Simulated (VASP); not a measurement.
# SrB3Pd2 in VASP: further runs

The runs below take SrB3Pd2 through single point, with PBE.

Program: VASP 6.6.1. These are calculated values, not measurements. Logs are shortened: lines on timing, memory, paths and dates and some standing lists are left out, and cuts for length are marked.

### 1 The cell of the first run

It takes space group P6/mmm (No. 191, hexagonal). The conventional cell has a = 6.690 Å, b = 6.690 Å, c = 3.217 Å, α = 90.00°, β = 90.00°, γ = 120.00°. Within 4.2 Å of Sr (site symmetry 6/mmm) lie 2 Sr at 3.22 Å and 6 B at 3.35 Å and 6 Pd at 3.86 Å. Within 2.6 Å of B (site symmetry mmm) lie 2 Pd at 1.93 Å. Pd (site symmetry -6m2) has 3 B at 1.93 Å within 2.6 Å.

The cell was generated, and may not be a known phase.

### 2 Single point, PBE

File INCAR:

```
PREC     = Accurate       # precision mode
ENCUT    = 500            # plane-wave cutoff, eV
EDIFF    = 1E-6           # SCF threshold, eV
ISMEAR   = 0              # smearing method
SIGMA    = 0.2            # smearing width, eV
LREAL    = False          # projectors in reciprocal space
LASPH    = True           # aspherical terms in the spheres
NELM     = 120            # most SCF steps
ALGO     = Normal         # electronic algorithm
ISIF     = 2              # what is computed and relaxed
LWAVE    = False          # write WAVECAR
LCHARG   = False          # write CHGCAR
GGA      = PE             # functional
NBANDS   = 28             # bands
GGA_COMPAT= False
```

File KPOINTS:

```
Automatic mesh
0
Gamma
  4 4 5
```

File POSCAR:

```
SrB3Pd2
1.0
    6.6902163030      0.0000000000      0.0000000000
   -3.3451081515      5.7938972752      0.0000000000
    0.0000000000      0.0000000000      3.2165627025
Sr B Pd
1 3 2
Direct
    0.0000000000      0.0000000000      0.0000000000
    0.5000000000      0.0000000000      0.0000000000
    0.0000000000      0.5000000000      0.0000000000
    0.5000000000      0.5000000000      0.0000000000
    0.3333333333      0.6666666667      0.0000000000
    0.6666666667      0.3333333333      0.0000000000
```

Potentials or basis: VASP PAW PBE potentials, release 64 (Sr_sv, B, Pd).

On the command line:

```
$ cat potpaw_PBE.64/Sr_sv/POTCAR potpaw_PBE.64/B/POTCAR potpaw_PBE.64/Pd/POTCAR > POTCAR
$ mpirun -np 1 vasp_std > vasp.out
```

OUTCAR:

```text
PREC = Accurate
   ENCUT = 500
   EDIFF = 1E-6
   ISMEAR = 0
   LREAL = False
   LASPH = True
   NELM = 120
   ISIF = 2
   GGA = PE

 ion  position               nearest neighbor table
   1  0.000  0.000  0.000-   3 3.35   4 3.35   3 3.35   4 3.35   2 3.35   2 3.35   6 3.86   5 3.86
                             5 3.86   6 3.86   5 3.86   6 3.86
   2  0.500  0.000  0.000-   5 1.93   6 1.93   1 3.35   1 3.35
   3  0.000  0.500  0.000-   5 1.93   6 1.93   1 3.35   1 3.35
   4  0.500  0.500  0.000-   5 1.93   6 1.93   1 3.35   1 3.35
   5  0.333  0.667  0.000-   2 1.93   3 1.93   4 1.93   1 3.86   1 3.86   1 3.86
   6  0.667  0.333  0.000-   2 1.93   3 1.93   4 1.93   1 3.86   1 3.86   1 3.86

  LATTYP: Found a hexagonal cell.
 ALAT       =     6.6902163030
 C/A-ratio  =     0.4807860549

  Lattice vectors:

 A1 = (   6.6902163030,   0.0000000000,   0.0000000000)
 A2 = (  -3.3451081515,   5.7938972752,   0.0000000000)
 A3 = (   0.0000000000,   0.0000000000,   3.2165627025)

Analysis of symmetry for initial positions (statically):
=====================================================================
 Subroutine PRICEL returns:
 Original cell was already a primitive cell.

 Routine SETGRP: Setting up the symmetry group for a
 hexagonal supercell.

 Subroutine GETGRP returns: Found 24 space group operations
 (whereof 24 operations were pure point group operations)
 out of a pool of 24 trial point group operations.

The static configuration has the point symmetry D_6h.

Analysis of symmetry for dynamics (positions and initial velocities):
=====================================================================
 Subroutine PRICEL returns:
 Original cell was already a primitive cell.

 Routine SETGRP: Setting up the symmetry group for a
 hexagonal supercell.

 Subroutine GETGRP returns: Found 24 space group operations
 (whereof 24 operations were pure point group operations)
 out of a pool of 24 trial point group operations.

The dynamic configuration has the point symmetry D_6h.

 Subroutine INISYM returns: Found 24 space group operations
 (whereof 24 operations are pure point group operations),
 and found     1 'primitive' translations

----------------------------------------------------------------------------------------

                                     Primitive cell

  volume of cell :     124.6818

  direct lattice vectors                    reciprocal lattice vectors
     6.690216303  0.000000000  0.000000000     0.149471998  0.086297698  0.000000000
    -3.345108151  5.793897275  0.000000000     0.000000000  0.172595397  0.000000000
     0.000000000  0.000000000  3.216562703     0.000000000  0.000000000  0.310890877

  length of vectors
     6.690216303  6.690216303  3.216562703     0.172595397  0.172595397  0.310890877

  position of ions in fractional coordinates (direct lattice)
     0.000000000  0.000000000  0.000000000
     0.500000000  0.000000000  0.000000000
     0.000000000  0.500000000  0.000000000
     0.500000000  0.500000000  0.000000000
     0.333333333  0.666666667  0.000000000
     0.666666667  0.333333333  0.000000000

  ion indices of the primitive-cell ions
   primitive index   ion index
                 1           1
                 2           2
                 3           3
                 4           4
                 5           5
                 6           6

----------------------------------------------------------------------------------------

 KPOINTS: Automatic mesh

Automatic generation of k-mesh.
 Grid dimensions read from file:
 generate k-points for:    4    4    5

 Generating k-lattice:

  Cartesian coordinates                     Fractional coordinates (reciprocal lattice)
     0.037368000  0.021574425  0.000000000     0.250000000  0.000000000  0.000000000
     0.000000000  0.043148849  0.000000000     0.000000000  0.250000000  0.000000000
     0.000000000  0.000000000  0.062178175     0.000000000  0.000000000  0.200000000

  Length of vectors
     0.043148849  0.043148849  0.062178175

[... 44 lines left out ...]
 non-spin polarized calculation
 Gauss-broadening in eV      SIGMA  =   0.20
  energy-cutoff  :      500.00
  volume of cell :      124.68
 maximum number of plane-waves:      3188
 NGX is ok and might be reduce to    50
   NGX = 25   NGY = 25   NGZ = 11

 number of electron      38.9999992 magnetization

 Free energy of the ion-electron system (eV)
  ---------------------------------------------------
  ext. energy  EPLUGINS =         0.00000000
  ---------------------------------------------------
  free energy    TOTEN  =       -27.29966354 eV

  energy without entropy =      -27.25481888  energy(sigma->0) =      -27.27724121

 E-fermi :   3.3252     XC(G=0):  -9.3102

 val. band max:        3.3054588075   @ k =   0.2500   0.0000   0.0000
 cond. band min:       3.4023153386   @ k =   0.2500   0.0000   0.4000
 fundamental gap:      0.0968565311
 Fermi energy:         3.3251822232

 k-point     1 :       0.0000    0.0000    0.0000
  band No.  band energies     occupation
      1     -33.1178      2.00000
      2     -14.9842      2.00000
      3     -14.9842      2.00000
      4     -14.7166      2.00000
      5      -5.1345      2.00000
      6      -3.7302      2.00000
[... 20 lines left out ...]
     27       8.3330      0.00000
     28       8.3330      0.00000

 k-point     2 :       0.2500    0.0000    0.0000
  band No.  band energies     occupation
      1     -33.1178      2.00000
      2     -14.9854      2.00000
      3     -14.9843      2.00000
      4     -14.7166      2.00000
      5      -4.9467      2.00000
      6      -3.9466      2.00000
[... 20 lines left out ...]
     27       7.9243      0.00000
     28       7.9496      0.00000

 k-point     3 :       0.5000    0.0000    0.0000
  band No.  band energies     occupation
      1     -33.1178      2.00000
      2     -14.9865      2.00000
      3     -14.9844      2.00000
      4     -14.7166      2.00000
      5      -4.6246      2.00000
      6      -4.2813      2.00000
[... 244 lines left out ...]
      3     -14.8416      2.00000
      4     -14.8402      2.00000
      5      -3.8037      2.00000
      6      -3.5660      2.00000
[... 20 lines left out ...]
     27       6.5576      0.00000
     28       7.1365      0.00000

 k-point    12 :       0.2500    0.2500    0.4000
  band No.  band energies     occupation
      1     -32.9869      2.00000
      2     -15.8387      2.00000
      3     -14.8413      2.00000
      4     -14.8406      2.00000
      5      -3.8286      2.00000
      6      -3.5267      2.00000
[... 20 lines left out ...]
     27       7.0342      0.00000
     28       7.3810      0.00000

------------------------ aborting loop because EDIFF is reached ----------------------------------------

  FORCE on cell =-STRESS in cart. coord.  units (eV):
  Direction    XX          YY          ZZ          XY          YZ          ZX
  --------------------------------------------------------------------------------------
  -------------------------------------------------------------------------------------
  Total        0.0538740      0.0538740     -0.0212837      0.0000000     -0.0000000      0.0000000
  in kB        0.6922885      0.6922885     -0.2734982      0.0000000     -0.0000000      0.0000000
  external PRESSURE =       0.3703596 kB  Pullay stress =       0.0000000 kB

 VOLUME and BASIS-vectors are now :
 -----------------------------------------------------------------------------
  energy-cutoff  :      500.00
  volume of cell :      124.68
      direct lattice vectors                 reciprocal lattice vectors
     6.690216303  0.000000000  0.000000000     0.149471998  0.086297698  0.000000000
    -3.345108151  5.793897275  0.000000000     0.000000000  0.172595397  0.000000000
     0.000000000  0.000000000  3.216562703     0.000000000  0.000000000  0.310890877

 POSITION                                       TOTAL-FORCE (eV/Angst)
 -----------------------------------------------------------------------------------
      0.00000      0.00000      0.00000         0.000000      0.000000      0.000000
      3.34511      0.00000      0.00000         0.000000      0.000000      0.000000
     -1.67255      2.89695      0.00000         0.000000      0.000000      0.000000
      1.67255      2.89695      0.00000         0.000000      0.000000      0.000000
     -0.00000      3.86260      0.00000         0.000000      0.000000     -0.000000
      3.34511      1.93130      0.00000        -0.000000      0.000000      0.000000
 -----------------------------------------------------------------------------------
    total drift:                                0.000000     -0.000000     -0.000000

  FREE ENERGIE OF THE ION-ELECTRON SYSTEM (eV)
  ---------------------------------------------------
  free  energy   TOTEN  =       -27.2996635390 eV

  energy  without entropy=      -27.2548188751  energy(sigma->0) =      -27.27724121
```

Run time: 74 s. Hardware: 1 thread of Intel Xeon (Emerald Rapids), shared host; peak memory 0.25 GiB.

What came out:

```
Free energy            : -27.2997 eV
Pressure               : 0.0 GPa
Band gap on the k mesh : zero (an odd number of electrons rules out a gap without spin polarisation)
```

Stress tensor (GPa, compression positive):
```
 0.07  0.00  0.00
 0.00  0.07  0.00
 0.00  0.00 -0.03
```

Caveat: the k points lie up to 0.39 Å⁻¹ apart, too coarse for converged energies and pressures of a metal; an odd number of electrons without spin polarisation forces a metal; a magnetic or distorted state may lie lower.

### 3 Single point, PBE

This run uses another cell than the first one, of 13.43 Å³/atom.

File INCAR:

```
SYSTEM = SrB3Pd2
PREC     = Accurate       ! precision mode
ENCUT    = 500            ! plane-wave cutoff, eV
EDIFF    = 1E-6           ! SCF threshold, eV
ISMEAR   = 0              ! smearing method
SIGMA    = 0.2            ! smearing width, eV
LREAL    = .FALSE.        ! projectors in reciprocal space
LASPH    = .TRUE.         ! aspherical terms in the spheres
NELM     = 120            ! most SCF steps
ALGO     = Normal         ! electronic algorithm
ISIF     = 2              ! what is computed and relaxed
LWAVE    = .FALSE.        ! write WAVECAR
LCHARG   = .FALSE.        ! write CHGCAR
GGA      = PE             ! functional
NBANDS   = 28             ! bands
GGA_COMPAT= .FALSE.
```

File KPOINTS:

```
Automatic mesh
0
G
  4 4 5
  0 0 0
```

File POSCAR:

```
SrB3Pd2
1.0
    5.2551859223      0.0000000000      0.0000000000
   -2.6275929612      4.5511245103      0.0000000000
    0.0000000000      0.0000000000      3.3695669847
Sr B Pd
1 3 2
Direct
    0.0000000000      0.0000000000      0.5000000000
    0.0000000000      0.5000000000      0.0000000000
    0.5000000000      0.5000000000      0.0000000000
    0.5000000000      0.0000000000      0.0000000000
    0.6666666667      0.3333333333      0.5000000000
    0.3333333333      0.6666666667      0.5000000000
```

Potentials or basis: VASP PAW PBE potentials, release 64 (Sr_sv, B, Pd).

On the command line:

```
$ cat potpaw_PBE.64/Sr_sv/POTCAR potpaw_PBE.64/B/POTCAR potpaw_PBE.64/Pd/POTCAR > POTCAR
$ mpirun -np 1 vasp_std > vasp.out
```

It took 31 s on 1 thread of Intel Xeon 8481C, shared host; peak memory 0.21 GiB.

It converged, with:

```yaml
Free_energy: -29.9899 eV
Pressure: 0.2 GPa
Band_gap_on_the_k_mesh: zero (an odd number of electrons rules out a gap without spin polarisation)
```

Stress tensor (GPa, compression positive):
```
 0.59  0.00  0.00
 0.00  0.59  0.00
 0.00  0.00 -0.50
```

Levels at points of the mesh, in eV from the Fermi level:
```tsv
k point	band 17	band 18	band 19	band 20	band 21	band 22
(0.00, 0.00, 0.00)	-2.76	-0.91	-0.91	-0.67	-0.26	1.08
(0.50, 0.00, 0.00)	-2.64	-1.37	0.24	1.12	1.50	1.69
```

Caveat: the k points lie up to 0.37 Å⁻¹ apart, too coarse for converged energies and pressures of a metal; an odd number of electrons without spin polarisation forces a metal; a magnetic or distorted state may lie lower.

### 4 Single point, PBE

This run uses another cell than the first one, of 13.54 Å³/atom.

File INCAR:

```
PREC     = Accurate       # precision mode
ENCUT    = 500            # plane-wave cutoff, eV
EDIFF    = 1E-6           # SCF threshold, eV
ISMEAR   = 0              # smearing method
SIGMA    = 0.2            # smearing width, eV
LREAL    = False          # projectors in reciprocal space
LASPH    = True           # aspherical terms in the spheres
NELM     = 120            # most SCF steps
ALGO     = Normal         # electronic algorithm
ISIF     = 2              # what is computed and relaxed
LWAVE    = False          # write WAVECAR
LCHARG   = True           # write CHGCAR
GGA      = PE             # functional
LELF     = True           # ELF
LVHAR    = True         
NBANDS   = 28             # bands
GGA_COMPAT= False
```

File KPOINTS:

```
regular mesh
0
Gamma
  4 4 3
```

File POSCAR:

```
SrB3Pd2
1.0
    5.3890793097     -0.0000000032      0.0000000000
   -2.6945396521      4.6670795868      0.0000000000
    0.0000000000      0.0000000000      3.2310868043
Sr B Pd
1 3 2
Direct
    0.0000000000      0.0000000000      0.5000000000
    0.5000000000      0.5000000000      0.0000000000
    0.5000000000      0.0000000000      0.0000000000
    0.0000000000      0.5000000000      0.0000000000
    0.3333333333      0.6666666667      0.4993589224
    0.6666666667      0.3333333333      0.5006410776
```

On the command line:

```
$ cat potpaw_PBE.64/Sr_sv/POTCAR potpaw_PBE.64/B/POTCAR potpaw_PBE.64/Pd/POTCAR > POTCAR
$ mpirun -np 1 vasp_std > vasp.out
```

Wall time 13 s (1 thread of Intel Xeon 8481C, shared host); peak memory 0.19 GiB.

Results (log left out):

- Free energy: -30.1483 eV
- Pressure: 0.4 GPa
- Largest force: 0.007 eV/Å
- Band gap on the k mesh: zero (an odd number of electrons rules out a gap without spin polarisation)

Forces in eV/Å, atoms in the order of the input:
```
Sr   0.000  0.000  0.000
B    0.000  0.000  0.000
B    0.000  0.000  0.000
B    0.000  0.000  0.000
Pd   0.000  0.000  0.007
Pd   0.000  0.000 -0.007
```

Stress tensor (GPa, compression positive):
```
 0.70  0.00  0.00
 0.00  0.70  0.00
 0.00  0.00 -0.22
```

Levels at points of the mesh, in eV from the Fermi level:
| k point | band 17 | band 18 | band 19 | band 20 | band 21 | band 22 | band 23 | band 24 |
| --- | --- | --- | --- | --- | --- | --- | --- | --- |
| (0.00, 0.00, 0.00) | -2.89 | -1.05 | -1.05 | -1.04 | 0.33 | 0.79 | 3.54 | 5.15 |
| (0.50, 0.00, 0.00) | -2.91 | -1.56 | -0.19 | 1.09 | 1.27 | 1.59 | 2.47 | 3.36 |

Caveat: the k points lie up to 0.65 Å⁻¹ apart, too coarse for converged energies and pressures of a metal; an odd number of electrons without spin polarisation forces a metal; a magnetic or distorted state may lie lower.

### 5 Single point, PBE

This run uses another cell than the first one, of 13.48 Å³/atom.

File INCAR:

```
ALGO     = Normal         # electronic algorithm
EDIFF    = 1E-6           # SCF threshold, eV
ENCUT    = 500            # plane-wave cutoff, eV
GGA      = PE             # functional
GGA_COMPAT= F            
ISIF     = 2              # what is computed and relaxed
ISMEAR   = 0              # smearing method
LASPH    = T              # aspherical terms in the spheres
LCHARG   = F              # write CHGCAR
LREAL    = F              # projectors in reciprocal space
LWAVE    = F              # write WAVECAR
NBANDS   = 28             # bands
NELM     = 120            # most SCF steps
PREC     = Accurate       # precision mode
SIGMA    = 0.2            # smearing width, eV
```

File KPOINTS:

```
k-points
0
Gamma
  4 4 5
```

File POSCAR:

```
SrB3Pd2
1.0
    2.6488777723     -4.5883985768      0.0085406636
    2.6488777723      4.5883985768      0.0085406636
   -0.0102973142      0.0000000000      3.3264457057
Sr B Pd
1 3 2
Direct
    0.0000000000      0.0000000000      0.0000000000
    0.0000000000      0.5000000000      0.5000000000
    0.5000000000      0.0000000000      0.5000000000
    0.5000000000      0.5000000000      0.5000000000
    0.6666748900      0.3333251100      0.0000000000
    0.3333251100      0.6666748900      0.0000000000
```

On the command line:

```
$ cat potpaw_PBE.64/Sr_sv/POTCAR potpaw_PBE.64/B/POTCAR potpaw_PBE.64/Pd/POTCAR > POTCAR
$ mpirun -np 1 vasp_std > vasp.out
```

Run time: 44 s. Hardware: 1 thread of Intel Xeon 8481C, shared host; peak memory 0.22 GiB.

Results (log left out):

- Free energy: -29.9930 eV
- Pressure: 0.1 GPa
- Band gap on the k mesh: zero (an odd number of electrons rules out a gap without spin polarisation)

Stress tensor (GPa, compression positive):
```
 0.02  0.00 -0.01
 0.00  0.01  0.00
-0.01  0.00  0.25
```

Levels at points of the mesh, in eV from the Fermi level:
```
           k point  band 15  band 16  band 17  band 18  band 19  band 20  band 21  band 22  band 23  band 24
(0.00, 0.00, 0.00)    -3.58    -2.77    -2.77    -0.92    -0.92    -0.75    -0.05     1.03     3.98     5.50
(0.50, 0.00, 0.00)    -3.65    -3.47    -2.69    -1.39     0.13     1.29     1.39     1.59     2.62     3.34
(0.50, 0.50, 0.00)    -3.65    -3.47    -2.69    -1.39     0.13     1.29     1.39     1.59     2.62     3.34
```

Caveat: the k points lie up to 0.38 Å⁻¹ apart, too coarse for converged energies and pressures of a metal; an odd number of electrons without spin polarisation forces a metal; a magnetic or distorted state may lie lower.

### 6 Overview

```csv
cell,k mesh,gap on the mesh (eV),pressure (GPa)
"a = 6.690, b = 6.690, c = 3.217 Å, angles 90.0, 90.0, 120.0°, 6 atoms, atomic positions A",4 × 4 × 5,none,0.0
"a = 5.255, b = 5.255, c = 3.370 Å, angles 90.0, 90.0, 120.0°, 6 atoms, atomic positions B",4 × 4 × 5,none,0.2
"a = 5.389, b = 5.389, c = 3.231 Å, angles 90.0, 90.0, 120.0°, 6 atoms, atomic positions C",4 × 4 × 3,none,0.4
"a = 5.298, b = 5.298, c = 3.326 Å, angles 90.0, 90.0, 120.0°, 6 atoms, atomic positions B",4 × 4 × 5,none,0.1
```

Alike in all rows: task single point; level PBE; potentials or basis VASP PAW PBE potentials, release 64 (Sr_sv, B, Pd); no spin polarisation; cutoff (eV) 500; smearing gaussian 0.2 eV.

Caveats: all runs use coarse meshes; an odd number of electrons without spin polarisation forces a metal; a magnetic or distorted state may lie lower.

Total energies depend on the potentials used, so only differences within one code and one set of settings carry meaning.

The gap in the log of VASP goes by the Fermi energy; the results here count the filled bands.